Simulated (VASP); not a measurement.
# LaF2 (P1) in VASP: single point with PBE

Aim: the single point of LaF2 with PBE.

All numbers are computed with VASP 6.6.1; they aren't measurements. Logs are shortened: lines on timing, memory, paths and dates and some standing lists are left out, and cuts for length are marked.

**1. The cell of the first run**

The typed cell holds 3 atoms: a = 3.647 Å, b = 3.648 Å, c = 5.647 Å, α = 89.54°, β = 91.05°, γ = 119.65°.

**2. Single point, PBE (atoms moved at random and the cell strained at random)**

Contents of INCAR:

```
SYSTEM = LaF2
PREC     = Accurate       ! precision mode
ENCUT    = 520            ! plane-wave cutoff, eV
EDIFF    = 1E-7           ! SCF threshold, eV
ISMEAR   = 0              ! smearing method
SIGMA    = 0.05           ! smearing width, eV
LREAL    = .False.        ! projectors in reciprocal space
LASPH    = .True.         ! aspherical terms in the spheres
NELM     = 80             ! most SCF steps
ALGO     = Normal         ! electronic algorithm
ISIF     = 2              ! what is computed and relaxed
LWAVE    = .False.        ! write WAVECAR
LCHARG   = .False.        ! write CHGCAR
GGA      = PE             ! functional
NBANDS   = 20             ! bands
```

Contents of KPOINTS:

```
regular mesh
0
Gamma
  10 10 6
  0 0 0
```

Contents of POSCAR:

```
LaF2
1.0
    3.6464724592      0.0107075819     -0.0336035002
   -1.8139631917      3.1654939740      0.0147901279
   -0.0515615054     -0.0035641573      5.6463415702
La F
1 2
Direct
    0.0710480889      0.0832940971     -0.0058672120
    0.2815898070      0.5480721828      0.2372549045
    0.6473621041      0.3686337201      0.7686123075
```

Potentials or basis: VASP PAW PBE potentials, release 64 (La, F).

On the command line:

```sh
$ cat potpaw_PBE.64/La/POTCAR potpaw_PBE.64/F/POTCAR > POTCAR
$ mpirun -np 1 vasp_std > vasp.out
```

OUTCAR:

```text
SYSTEM = LaF2
   PREC = Accurate
   ENCUT = 520
   EDIFF = 1E-7
   ISMEAR = 0
   LREAL = .False.
   LASPH = .True.
   NELM = 80
   ISIF = 2
   GGA = PE

 ion  position               nearest neighbor table
   1  0.071  0.083  0.994-   2 2.02   3 2.24   3 2.57   3 2.61   2 2.77
   2  0.282  0.548  0.237-   1 2.02   1 2.77
   3  0.647  0.369  0.769-   1 2.24   1 2.57   1 2.61

  LATTYP: Found a triclinic cell.
 ALAT       =     3.6466430101
 B/A-ratio  =     1.0004897304
 C/A-ratio  =     1.5484318318
 COS(alpha) =     0.0080460828
 COS(beta)  =     0.0183474144
 COS(gamma) =     0.4946567168

  Lattice vectors:

 A1 = (   3.6464724592,   0.0107075819,  -0.0336035002)
 A2 = (   1.8139631917,  -3.1654939740,  -0.0147901279)
 A3 = (   0.0515615054,   0.0035641573,  -5.6463415702)

Analysis of symmetry for initial positions (statically):
=====================================================================
 Subroutine PRICEL returns:
 Original cell was already a primitive cell.

 Routine SETGRP: Setting up the symmetry group for a
 triclinic supercell.

 Subroutine GETGRP returns: Found  1 space group operations
 (whereof  1 operations were pure point group operations)
 out of a pool of  2 trial point group operations.

The static configuration has the point symmetry C_1 .

Analysis of symmetry for dynamics (positions and initial velocities):
=====================================================================
 Subroutine PRICEL returns:
 Original cell was already a primitive cell.

 Routine SETGRP: Setting up the symmetry group for a
 triclinic supercell.

 Subroutine GETGRP returns: Found  1 space group operations
 (whereof  1 operations were pure point group operations)
 out of a pool of  2 trial point group operations.

The dynamic configuration has the point symmetry C_1 .

 Subroutine INISYM returns: Found  1 space group operations
 (whereof  1 operations are pure point group operations),
 and found     1 'primitive' translations

----------------------------------------------------------------------------------------

                                     Primitive cell

  volume of cell :      65.2792

  direct lattice vectors                    reciprocal lattice vectors
     3.646472459  0.010707582 -0.033603500     0.273800906  0.156887463  0.002599339
    -1.813963192  3.165493974  0.014790128    -0.000924320  0.315375896  0.000190635
    -0.051561505 -0.003564157  5.646341570     0.001631913  0.000107595  0.177120798

  length of vectors
     3.646643010  3.648428882  5.646578116     0.315574664  0.315377308  0.177128349

  position of ions in fractional coordinates (direct lattice)
     0.071048089  0.083294097  0.994132788
     0.281589807  0.548072183  0.237254904
     0.647362104  0.368633720  0.768612307

  ion indices of the primitive-cell ions
   primitive index   ion index
                 1           1
                 2           2
                 3           3

----------------------------------------------------------------------------------------

 KPOINTS: regular mesh

Automatic generation of k-mesh.
 Grid dimensions read from file:
 generate k-points for:   10   10    6

 Generating k-lattice:

  Cartesian coordinates                     Fractional coordinates (reciprocal lattice)
     0.027380091  0.015688746  0.000259934     0.100000000 -0.000000000 -0.000000000
    -0.000092432  0.031537590  0.000019063    -0.000000000  0.100000000  0.000000000
     0.000271986  0.000017932  0.029520133     0.000000000  0.000000000  0.166666667

  Length of vectors
     0.031557466  0.031537731  0.029521391

  Shift w.r.t. Gamma in fractional coordinates (k-lattice)
     0.000000000  0.000000000  0.000000000

 Subroutine IBZKPT returns following result:
 ===========================================

 Found    304 irreducible k-points:

 Following reciprocal coordinates:
            Coordinates               Weight
  0.000000  0.000000  0.000000      1.000000
  0.100000  0.000000 -0.000000      2.000000
  0.200000  0.000000 -0.000000      2.000000
  0.300000  0.000000 -0.000000      2.000000
  0.400000  0.000000 -0.000000      2.000000
  0.500000  0.000000 -0.000000      1.000000
[... 16 lines left out ...]
 -0.400000  0.200000 -0.000000      2.000000
 -0.300000  0.200000  0.000000      2.000000
 [... further k-points ...]
   k-points           NKPTS =    304   k-points in BZ     NKDIM =    304   number of bands    NBANDS=     20
   number of dos      NEDOS =    301   number of ions     NIONS =      3
   total plane-waves  NPLWV =  32928
   dimension x,y,z NGX =    28 NGY =   28 NGZ =   42
   dimension x,y,z NGXF=    56 NGYF=   56 NGZF=   84
   ions per type =               1   2
   NGX,Y,Z   is equivalent  to a cutoff of  12.76, 12.76, 12.37 a.u.
   NGXF,Y,Z  is equivalent  to a cutoff of  25.53, 25.52, 24.73 a.u.
 SYSTEM =  LaF2
   PREC   = accura    normal or accurate (medium, high low for compatibility)
   ISTART =      0    job   : 0-new  1-cont  2-samecut
   ICHARG =      2    charge: 1-file 2-atom 10-const
   ISPIN  =      1    spin polarized calculation?
   LNONCOLLINEAR =      F non collinear calculations
   LSORBIT =      F    spin-orbit coupling
   LASPH  =      T    aspherical Exc in radial PAW
   ENCUT  =  520.0 eV  38.22 Ry    6.18 a.u.   6.78  6.78 10.50*2*pi/ulx,y,z
   NELM   =     80;   NELMIN=  2; NELMDL= -5     # of ELM steps
   EDIFF  = 0.1E-06   stopping-criterion for ELM
   LREAL  =      F    real-space projection
   EDIFFG = 0.1E-05   stopping-criterion for IOM
   NSW    =      0    number of steps for IOM
   IBRION =     -1    ionic relax: 0-MD 1-quasi-New 2-CG
   NFREE  =      0    steps in history (QN), initial steepest desc. (CG)
   ISIF   =      2    stress and relaxation
   ISYM   =      2    0-nonsym 1-usesym 2-fastsym
   POTIM  = 0.5000    time-step for ionic-motion
   TEBEG  =    0.0;   TEEND  =   0.0 temperature during run
   PSTRESS=    0.0 pullay stress
   NELECT =      25.0000    total number of electrons
   NUPDOWN=      -1.0000    fix difference up-down
   EMIN   =  10.00;   EMAX   =-10.00  energy-range for DOS
   EFERMI =   0.00;   METHOD = LEGACY
   ISMEAR =     0;   SIGMA  =   0.05  broadening in eV -4-tet -1-fermi 0-gaus
   EFERMI_NEDOS =   21; number of points for ismear=-14 and -15
   IALGO  =     38    algorithm
   IMIX   =      4    mixing-type and parameters
     AMIX     =   0.40;   BMIX     =  1.00
     AMIX_MAG =   1.60;   BMIX_MAG =  1.00
  volume/ion in A,a.u.               =      21.76       146.84
  Fermi-wavevector in a.u.,A,eV,Ry     =   1.188858  2.246615 19.230233  1.413382
  Thomas-Fermi vector in A             =   2.324978
   LORBIT       =      0    0 simple, 1 ext, 2 COOP (PROOUT), +10 PAW based schemes
   GGA     = PE    functional components
   LHFCALC =     F    Hartree Fock is set to
   AEXX    =    0.0000 exact exchange contribution
   IVDW    =     0    specifies the selected vdW correction
   LEPSILON=     F    determine dielectric tensor
   LRPA    =     F    only Hartree local field effects (RPA)
 non-spin polarized calculation
 Gauss-broadening in eV      SIGMA  =   0.05
  energy-cutoff  :      520.00
  volume of cell :       65.28
 maximum number of plane-waves:      1769
   NGX = 13   NGY = 13   NGZ = 21

 number of electron      25.0000001 magnetization

 Free energy of the ion-electron system (eV)
  ---------------------------------------------------
  ext. energy  EPLUGINS =         0.00000000
  ---------------------------------------------------
  free energy    TOTEN  =       -17.44749022 eV

  energy without entropy =      -17.44441334  energy(sigma->0) =      -17.44595178

 E-fermi :   5.9393     XC(G=0):  -8.2760

 val. band max:        5.9383491057   @ k =   0.0000   0.1000   0.5000
 cond. band min:       5.9398518363   @ k =   0.2000   0.1000   0.1667
 fundamental gap:      0.0015027306
 Fermi energy:         5.9393014482

 k-point     1 :       0.0000    0.0000    0.0000
  band No.  band energies     occupation
      1     -28.2023      2.00000
      2     -21.0432      2.00000
      3     -20.0259      2.00000
      4     -11.2350      2.00000
      5     -11.1327      2.00000
      6     -11.0455      2.00000
[... 12 lines left out ...]
     19       7.6382      0.00000
     20       7.7628      0.00000

 k-point     2 :       0.1000    0.0000   -0.0000
  band No.  band energies     occupation
      1     -28.1769      2.00000
      2     -21.0347      2.00000
      3     -20.0637      2.00000
      4     -11.3313      2.00000
      5     -11.1758      2.00000
      6     -11.0603      2.00000
[... 12 lines left out ...]
     19       7.6281      0.00000
     20       7.7012      0.00000

 k-point     3 :       0.2000    0.0000   -0.0000
  band No.  band energies     occupation
      1     -28.1091      2.00000
      2     -21.0134      2.00000
      3     -20.1635      2.00000
      4     -11.5541      2.00000
      5     -11.2526      2.00000
      6     -11.1496      2.00000
[... 12 lines left out ...]
     19       7.5896      0.00000
     20       7.7350      0.00000

 k-point     4 :       0.3000    0.0000   -0.0000
  band No.  band energies     occupation
      1     -28.0225      2.00000
      2     -20.9906      2.00000
      3     -20.2878      2.00000
      4     -11.7872      2.00000
      5     -11.3398      2.00000
      6     -11.2838      2.00000
[... 12 lines left out ...]
     19       7.5891      0.00000
     20       7.7432      0.00000

 k-point     5 :       0.4000    0.0000   -0.0000
  band No.  band energies     occupation
      1     -27.9500      2.00000
      2     -20.9768      2.00000
      3     -20.3870      2.00000
      4     -11.9529      2.00000
      5     -11.4218      2.00000
      6     -11.3849      2.00000
[... 12 lines left out ...]
     19       7.6293      0.00000
     20       7.7002      0.00000

 k-point     6 :       0.5000    0.0000   -0.0000
  band No.  band energies     occupation
      1     -27.9217      2.00000
      2     -20.9734      2.00000
      3     -20.4239      2.00000
      4     -12.0118      2.00000
      5     -11.4626      2.00000
      6     -11.4144      2.00000
[... 12 lines left out ...]
     19       7.6377      0.00000
     20       7.6794      0.00000

 k-point     7 :       0.0000    0.1000   -0.0000
  band No.  band energies     occupation
      1     -28.1752      2.00000
      2     -21.0433      2.00000
      3     -20.0600      2.00000
      4     -11.3093      2.00000
      5     -11.1965      2.00000
      6     -11.0620      2.00000
[... 12 lines left out ...]
     19       7.6364      0.00000
     20       7.7086      0.00000
[... 277 lines left out ...]
 k-point    20 :       0.3000    0.2000   -0.0000
  band No.  band energies     occupation
      1     -27.9153      2.00000
      2     -21.0287      2.00000
      3     -20.3828      2.00000
      4     -11.9322      2.00000
      5     -11.6248      2.00000
      6     -11.3639      2.00000
[... 12 lines left out ...]
     19       7.5873      0.00000
     20       7.8275      0.00000

 k-point    21 :       0.4000    0.2000   -0.0000
  band No.  band energies     occupation
      1     -27.8958      2.00000
      2     -21.0144      2.00000
      3     -20.4087      2.00000
      4     -11.9606      2.00000
      5     -11.6663      2.00000
      6     -11.4155      2.00000
[... 12 lines left out ...]
     19       7.6104      0.00000
     20       7.8209      0.00000

 k-point    22 :       0.5000    0.2000   -0.0000
  band No.  band energies     occupation
      1     -27.9223      2.00000
      2     -21.0049      2.00000
      3     -20.3756      2.00000
      4     -11.8614      2.00000
      5     -11.7311      2.00000
      6     -11.3519      2.00000
[... 12 lines left out ...]
     19       7.6363      0.00000
     20       7.8916      0.00000

 k-point    23 :      -0.4000    0.2000   -0.0000
  band No.  band energies     occupation
      1     -27.9836      2.00000
      2     -21.0121      2.00000
      3     -20.2888      2.00000
      4     -11.7861      2.00000
      5     -11.6193      2.00000
      6     -11.2545      2.00000
[... 12 lines left out ...]
     19       7.6459      0.00000
     20       7.9787      0.00000

 k-point    24 :      -0.3000    0.2000    0.0000
  band No.  band energies     occupation
      1     -28.0548      2.00000
      2     -21.0302      2.00000
      3     -20.1867      2.00000
      4     -11.7216      2.00000
      5     -11.3869      2.00000
      6     -11.1823      2.00000
[... 12 lines left out ...]
     19       7.6533      0.00000
     20       7.7416      0.00000

 [... further k-points ...]

------------------------ aborting loop because EDIFF is reached ----------------------------------------

  FORCE on cell =-STRESS in cart. coord.  units (eV):
  Direction    XX          YY          ZZ          XY          YZ          ZX
  --------------------------------------------------------------------------------------
  -------------------------------------------------------------------------------------
  Total        1.7390235      5.4288322      4.5031041      0.4297543      2.8958478     -0.6717340
  in kB       42.6816292    133.2422512    110.5216939     10.5476507     71.0740858    -16.4866664
  external PRESSURE =      95.4818581 kB  Pullay stress =       0.0000000 kB

 VOLUME and BASIS-vectors are now :
 -----------------------------------------------------------------------------
  energy-cutoff  :      520.00
  volume of cell :       65.28
      direct lattice vectors                 reciprocal lattice vectors
     3.646472459  0.010707582 -0.033603500     0.273800906  0.156887463  0.002599339
    -1.813963192  3.165493974  0.014790128    -0.000924320  0.315375896  0.000190635
    -0.051561505 -0.003564157  5.646341570     0.001631913  0.000107595  0.177120798

 POSITION                                       TOTAL-FORCE (eV/Angst)
 -----------------------------------------------------------------------------------
      0.05672      0.26088      5.61206        -0.519448     -3.407740     -1.671685
      0.02039      1.73709      1.33827        -0.009750      2.738943      2.522837
      1.65227      1.17110      4.32355         0.529198      0.668797     -0.851152
 -----------------------------------------------------------------------------------
    total drift:                                0.000019     -0.000939     -0.000515

  FREE ENERGIE OF THE ION-ELECTRON SYSTEM (eV)
  ---------------------------------------------------
  free  energy   TOTEN  =       -17.4474902244 eV

  energy  without entropy=      -17.4444133358  energy(sigma->0) =      -17.44595178
```

Wall time 5.3 min (1 thread of Intel Xeon 8259CL, shared host); peak memory 0.52 GiB.

Results:

* Free energy: -17.4475 eV
* Pressure: 9.5 GPa
* Largest force: 3.831 eV/Å
* Band gap on the k mesh: zero (an odd number of electrons rules out a gap without spin polarisation)

Forces in eV/Å, atoms in the order of the input:
```
La  -0.519 -3.408 -1.672
F   -0.010  2.739  2.523
F    0.529  0.669 -0.851
```

Stress tensor (GPa, compression positive):
```
 4.27  1.05 -1.65
 1.05 13.32  7.11
-1.65  7.11 11.05
```

Caveat: the cell differs from its parent crystal (atoms moved at random and the cell strained at random); the stress differs along the axes, from 4 to 13 GPa; spin-orbit coupling is left out, which moves the levels of the heavy elements; an odd number of electrons without spin polarisation forces a metal; a magnetic or distorted state may lie lower.
